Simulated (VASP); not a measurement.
# Mg2B3 (P-3m1) in VASP: a series of runs, part 2 of 2

VASP 6.6.1.

## (4) Relaxation of cell and atoms, PBE

Input file INCAR:

```
  ALGO = Normal
  EDIFF = 1E-6
  EDIFFG = -0.04
  ENCUT = 600
  GGA = PE
  IBRION = 2
  ISIF = 3
  ISMEAR = 0
  LASPH = T
  LCHARG = F
  LREAL = F
  LWAVE = F
  NELM = 100
  NSW = 90
  PREC = Accurate
  SIGMA = 0.1
```

Input file KPOINTS:

```
k-points
0
Gamma
  6 6 4
```

Input file POSCAR:

```
Mg2B3
1.0
    3.6565582600      0.0000000000      0.0000000000
   -1.8282791300      3.1666723400      0.0000000000
    0.0000000000      0.0000000000      4.4797158700
Mg B
2 3
Direct
    0.3333333300      0.6666666700      0.1600000000
    0.6666666700      0.3333333300      0.8400000000
    0.0000000000      0.0000000000      0.0000000000
    0.3333333300      0.6666666700      0.6330000200
    0.6666666700      0.3333333300      0.3669999800
```

Potentials or basis: VASP PAW PBE potentials, release 64 (Mg, B).

The run is started by

```console
> cat potpaw_PBE.64/Mg/POTCAR potpaw_PBE.64/B/POTCAR > POTCAR
> mpirun -np 1 vasp_std > vasp.out
```

OUTCAR:

```text
EDIFF = 1E-6
   EDIFFG = -0.04
   ENCUT = 600
   GGA = PE
   IBRION = 2
   ISIF = 3
   ISMEAR = 0
   LASPH = T
   LREAL = F
   NELM = 100
   NSW = 90
   PREC = Accurate

 ion  position               nearest neighbor table
   1  0.333  0.667  0.160-   4 2.12   3 2.23   3 2.23   3 2.23   5 2.31   5 2.31   5 2.31   4 2.36
                             2 2.55   2 2.55   2 2.55
   2  0.667  0.333  0.840-   5 2.12   3 2.23   3 2.23   3 2.23   4 2.31   4 2.31   4 2.31   5 2.36
                             1 2.55   1 2.55   1 2.55
   3  0.000  0.000  0.000-   1 2.23   2 2.23   1 2.23   2 2.23   2 2.23   1 2.23
   4  0.333  0.667  0.633-   1 2.12   2 2.31   2 2.31   2 2.31   1 2.36
   5  0.667  0.333  0.367-   2 2.12   1 2.31   1 2.31   1 2.31   2 2.36

  LATTYP: Found a hexagonal cell.
 ALAT       =     3.6565582600
 C/A-ratio  =     1.2251181443

  Lattice vectors:

 A1 = (   3.6565582600,   0.0000000000,   0.0000000000)
 A2 = (  -1.8282791300,   3.1666723400,   0.0000000000)
 A3 = (   0.0000000000,   0.0000000000,   4.4797158700)

Analysis of symmetry for initial positions (statically):
=====================================================================
 Subroutine PRICEL returns:
 Original cell was already a primitive cell.

 Routine SETGRP: Setting up the symmetry group for a
 hexagonal supercell.

[... 166 lines left out ...]

 Free energy of the ion-electron system (eV)
  ---------------------------------------------------
  ext. energy  EPLUGINS =         0.00000000
  ---------------------------------------------------
  free energy    TOTEN  =       -15.89806446 eV

  energy without entropy =      -15.88852689  energy(sigma->0) =      -15.89329568

------------------------ aborting loop because EDIFF is reached ----------------------------------------

  FORCE on cell =-STRESS in cart. coord.  units (eV):
  Direction    XX          YY          ZZ          XY          YZ          ZX
  --------------------------------------------------------------------------------------
  -------------------------------------------------------------------------------------
  Total        6.1935683      6.1935682      8.8212984      0.0000000      0.0000000      0.0000000
  in kB      191.3046011    191.3046006    272.4689373      0.0000000      0.0000000      0.0000000
  external PRESSURE =     218.3593797 kB  Pullay stress =       0.0000000 kB
[... 221 lines left out ...]
--------------------------------------- Ionic step        7  -------------------------------------------

 number of electron      13.0000000 magnetization

 Free energy of the ion-electron system (eV)
  ---------------------------------------------------
  ext. energy  EPLUGINS =         0.00000000
  ---------------------------------------------------
  free energy    TOTEN  =       -16.57709213 eV

  energy without entropy =      -16.56917594  energy(sigma->0) =      -16.57313403

 E-fermi :   3.5608     XC(G=0): -10.0811

 val. band max:        3.4783065545   @ k =   0.3333   0.1667   0.2500
 cond. band min:       3.5852516496   @ k =   0.1667   0.1667   0.0000
 fundamental gap:      0.1069450951
 Fermi energy:         3.5608435792

 k-point     1 :       0.0000    0.0000    0.0000
  band No.  band energies     occupation
      1      -6.8882      2.00000
      2      -2.1582      2.00000
      3      -1.5467      2.00000
      4       3.4106      1.96645
      5       3.4106      1.96645
      6       3.4610      1.84193
      7       3.4610      1.84193
      8       5.1802      0.00000
      9       5.3728      0.00000
     10       7.4379      0.00000
[... 329 lines left out ...]
  FREE ENERGIE OF THE ION-ELECTRON SYSTEM (eV)
  ---------------------------------------------------
  free  energy   TOTEN  =       -16.5770921277 eV

  energy  without entropy=      -16.5691759402  energy(sigma->0) =      -16.57313403

 reached required accuracy - stopping structural energy minimisation
```

It took 40 s on 1 thread of AMD EPYC 9R45 (Zen 5), shared host; peak memory 0.16 GiB.

Results:

- Free energy: -16.5771 eV
- Relaxed volume: 12.49 Å³/atom
- Relaxed cell: a = 3.834 Å, b = 3.834 Å, c = 4.905 Å, α = 90.00°, β = 90.00°, γ = 120.00°
- Space group after relaxing (to 0.1 Å): P-3m1 (No. 164)
- Energy gained by relaxing: 135.8 meV/atom
- Ionic steps: 7
- Pressure after relaxing: 0.1 GPa
- Largest force after relaxing: 0.009 eV/Å
- Band gap on the k mesh: zero (an odd number of electrons rules out a gap without spin polarisation)

Forces in eV/Å, atoms in the order of the input:
```
Mg   0.000  0.000 -0.009
Mg   0.000  0.000  0.009
B    0.000  0.000  0.000
B    0.000  0.000 -0.005
B    0.000  0.000  0.005
```

The path:
| step | energy change (eV) | largest force (eV/Å) | pressure (GPa) | volume (Å³) |
| --- | --- | --- | --- | --- |
| 1 | 0.0000 | 0.6875 | 21.84 | 51.87 |
| 2 | -0.6641 | 0.2004 | -0.96 | 63.21 |
| 3 | -0.6650 | 0.2116 | -0.31 | 62.69 |
| 4 | -0.6649 | 0.2066 | -0.60 | 62.92 |
| 5 | -0.6739 | 0.1540 | -0.38 | 62.75 |
| 6 | -0.6781 | 0.0920 | -0.07 | 62.53 |
| 7 | -0.6790 | 0.0092 | 0.05 | 62.45 |

Final structure:
```cif
data_structure
_symmetry_space_group_name_H-M 'P 1'
_symmetry_Int_Tables_number 1
_cell_length_a 3.8343
_cell_length_b 3.8343
_cell_length_c 4.9046
_cell_angle_alpha 90.000
_cell_angle_beta 90.000
_cell_angle_gamma 120.000
_cell_volume 62.45
loop_
_atom_site_label
_atom_site_type_symbol
_atom_site_fract_x
_atom_site_fract_y
_atom_site_fract_z
_atom_site_occupancy
Mg1 Mg 0.33333 0.66667 0.17347 1
Mg2 Mg 0.66667 0.33333 0.82653 1
B1 B 0.00000 0.00000 0.00000 1
B2 B 0.33333 0.66667 0.63372 1
B3 B 0.66667 0.33333 0.36628 1
```

Caveat: the volume moved by over 15 % at a fixed basis, so the end points are rough; an odd number of electrons without spin polarisation forces a metal; a magnetic or distorted state may lie lower.

## (5) Single point, PBE

This run uses another cell than the first one, of 12.14 Å³/atom.

Input file INCAR:

```
SYSTEM = Mg2B3
ALGO = Normal ; EDIFF = 1E-6
ENCUT = 520 ; GGA = PE
ISIF = 2 ; ISMEAR = 0
LASPH = .TRUE. ; LCHARG = .FALSE.
LREAL = .FALSE. ; LWAVE = .FALSE.
NBANDS = 14 ; NELM = 100
PREC = Accurate ; SIGMA = 0.1
```

Input file KPOINTS:

```
k-points
0
G
  12 12 8
  0 0 0
```

Input file POSCAR:

```
Mg2B3
1.0
    3.0248958765      0.0000000000      0.0000000000
   -1.5124479382      2.6196366729      0.0000000000
    0.0000000000      0.0000000000      7.6628874762
Mg B
2 3
Direct
    0.3333333333      0.6666666667      0.2160369203
    0.6666666667      0.3333333333      0.7839630797
    0.0000000000      0.0000000000      0.0000000000
    0.3333333333      0.6666666667      0.5128717222
    0.6666666667      0.3333333333      0.4871282778
```

The run is started by

```console
> cat potpaw_PBE.64/Mg/POTCAR potpaw_PBE.64/B/POTCAR > POTCAR
> mpirun -np 1 vasp_std > vasp.out
```

Wall time 63 s (1 thread of AMD EPYC 9R45 (Zen 5), shared host); peak memory 0.22 GiB.

Results (log left out):

- Free energy: -20.6927 eV
- Pressure: -0.1 GPa
- Largest force: 0.010 eV/Å
- Band gap on the k mesh: zero (an odd number of electrons rules out a gap without spin polarisation)

Forces in eV/Å, atoms in the order of the input:
```
Mg   0.000  0.000  0.003
Mg   0.000  0.000 -0.003
B    0.000  0.000  0.000
B    0.000  0.000  0.010
B    0.000  0.000 -0.010
```

Levels at points of the mesh, in eV from the Fermi level:
| k point | band 5 | band 6 | band 7 | band 8 | band 9 | band 10 |
| --- | --- | --- | --- | --- | --- | --- |
| (0.00, 0.00, 0.00) | 0.89 | 1.48 | 1.48 | 4.58 | 4.58 | 7.37 |
| (0.50, 0.00, 0.00) | -1.60 | -1.49 | -0.96 | 1.91 | 2.71 | 4.36 |
| (0.00, 0.00, 0.50) | 1.48 | 1.48 | 4.04 | 4.17 | 4.59 | 4.59 |
| (0.50, 0.00, 0.50) | -1.09 | -0.96 | -0.71 | 0.64 | 2.70 | 3.06 |

Caveat: an odd number of electrons without spin polarisation forces a metal; a magnetic or distorted state may lie lower.

## (6) Relaxation of cell and atoms, PBE

This run uses another cell than the first one, of 12.46 Å³/atom.

Input file INCAR:

```
SYSTEM = Mg2B3
PREC = Accurate
ENCUT = 600
EDIFF = 1E-7
ISMEAR = 0
SIGMA = 0.1
LREAL = .False.
LASPH = .True.
NELM = 80
ALGO = Normal
ISIF = 3
LWAVE = .False.
LCHARG = .False.
GGA = PE
IBRION = 2
NSW = 100
EDIFFG = -0.01
```

Input file KPOINTS:

```
regular mesh
0
Gamma
  12 12 8
  0 0 0
```

Input file POSCAR:

```
Mg2B3
1.0
    3.8328776583      0.0000000000      0.0000000000
   -1.9164388291      3.3193694217      0.0000000000
    0.0000000000      0.0000000000      4.8978530443
Mg B
2 3
Direct
    0.3333333333      0.6666666667      0.1736156976
    0.6666666667      0.3333333333      0.8263843024
    0.0000000000      0.0000000000      0.0000000000
    0.3333333333      0.6666666667      0.6346160968
    0.6666666667      0.3333333333      0.3653839032
```

Potentials or basis: VASP PAW PBE potentials, release 64 (Mg, B).

The run is started by

```console
> cat potpaw_PBE.64/Mg/POTCAR potpaw_PBE.64/B/POTCAR > POTCAR
> mpirun -np 1 vasp_std > vasp.out
```

Run time: 18 min. Hardware: 1 thread of AMD EPYC 9R45 (Zen 5), shared host; peak memory 0.26 GiB.

The run converged. Its results:

| Item | Value |
| --- | --- |
| Free energy | -20.6742 eV |
| Relaxed volume | 12.09 Å³/atom |
| Relaxed cell | a = 3.024 Å, b = 3.024 Å, c = 7.635 Å, α = 90.00°, β = 90.00°, γ = 120.00° |
| Space group after relaxing (to 0.1 Å) | P-3m1 (No. 164) |
| Pressure after relaxing | 0.1 GPa |
| Largest force after relaxing | 0.004 eV/Å |
| Band gap on the k mesh | zero (an odd number of electrons rules out a gap without spin polarisation) |

Forces on the atoms (eV/Å):
```
Mg   0.000  0.000  0.002
Mg   0.000  0.000 -0.002
B    0.000  0.000  0.000
B    0.000  0.000 -0.004
B    0.000  0.000  0.004
```

Final structure:
```yaml
crystal:
  lattice:
    - [3.02356, 0.00000, 0.00000]
    - [-1.51178, 2.61848, 0.00000]
    - [0.00000, 0.00000, 7.63516]
  atoms:
    - { symbol: Mg, position: [0.33333, 0.66667, 0.21604] }
    - { symbol: Mg, position: [0.66667, 0.33333, 0.78396] }
    - { symbol: B, position: [0.00000, 0.00000, 0.00000] }
    - { symbol: B, position: [0.33333, 0.66667, 0.51325] }
    - { symbol: B, position: [0.66667, 0.33333, 0.48675] }
```

Levels at points of the mesh, in eV from the Fermi level:
| k point | band 3 | band 4 | band 5 | band 6 | band 7 | band 8 | band 9 | band 10 |
| --- | --- | --- | --- | --- | --- | --- | --- | --- |
| (0.00, 0.00, 0.00) | -6.26 | -2.09 | 0.95 | 1.48 | 1.48 | 4.58 | 4.58 | 7.46 |
| (0.50, 0.00, 0.00) | -5.01 | -3.43 | -1.59 | -1.48 | -0.96 | 1.92 | 2.71 | 4.42 |
| (0.00, 0.00, 0.50) | -4.93 | -4.10 | 1.48 | 1.48 | 4.13 | 4.24 | 4.59 | 4.59 |
| (0.50, 0.00, 0.50) | -5.19 | -3.68 | -1.08 | -0.96 | -0.69 | 0.65 | 2.70 | 3.11 |

Caveat: a cell axis changed by over 15 % at a fixed basis, so the end point is rough; an odd number of electrons without spin polarisation forces a metal; a magnetic or distorted state may lie lower.

## (7) The runs side by side

| task | cell | k mesh | cutoff (eV) | gap on the mesh (eV) | pressure (GPa) | relaxed volume (Å³/atom) | largest force (eV/Å) |
| --- | --- | --- | --- | --- | --- | --- | --- |
| single point | a = 3.657, b = 3.657, c = 4.480 Å, angles 90.0, 90.0, 120.0°, 5 atoms, atomic positions A | 6 × 6 × 4 | 520 | none | 21.8 | - | 0.69 |
| single point | a = 3.833, b = 3.833, c = 4.898 Å, angles 90.0, 90.0, 120.0°, 5 atoms, atomic positions B | 6 × 6 × 4 | 520 | none | 0.2 | - | 0.01 |
| relaxation of cell and atoms | relaxed from a = 3.657, b = 3.657, c = 4.480 Å, angles 90.0, 90.0, 120.0°, 5 atoms, atomic positions A | 6 × 6 × 4 | 600 | none | 0.1 | 12.49 | 0.01 |
| single point | a = 3.025, b = 3.025, c = 7.663 Å, angles 90.0, 90.0, 120.0°, 5 atoms, atomic positions C | 12 × 12 × 8 | 520 | none | -0.1 | - | 0.01 |
| relaxation of cell and atoms | relaxed from a = 3.833, b = 3.833, c = 4.898 Å, angles 90.0, 90.0, 120.0°, 5 atoms, atomic positions B | 12 × 12 × 8 | 600 | none | 0.1 | 12.09 | - |

Alike in all rows: level PBE; potentials or basis VASP PAW PBE potentials, release 64 (Mg, B); no spin polarisation; smearing gaussian 0.1 eV.

Caveats: an odd number of electrons without spin polarisation forces a metal; a magnetic or distorted state may lie lower; the stress differs along the axes, from 19 to 27 GPa (at least some runs); the volume moved by over 15 % at a fixed basis, so the end points are rough (at least some runs); a cell axis changed by over 15 % at a fixed basis, so the end point is rough (at least some runs).

Absolute energies hang on the potentials; compare differences alone.

The gap in the log of VASP goes by the Fermi energy; the results here count the filled bands.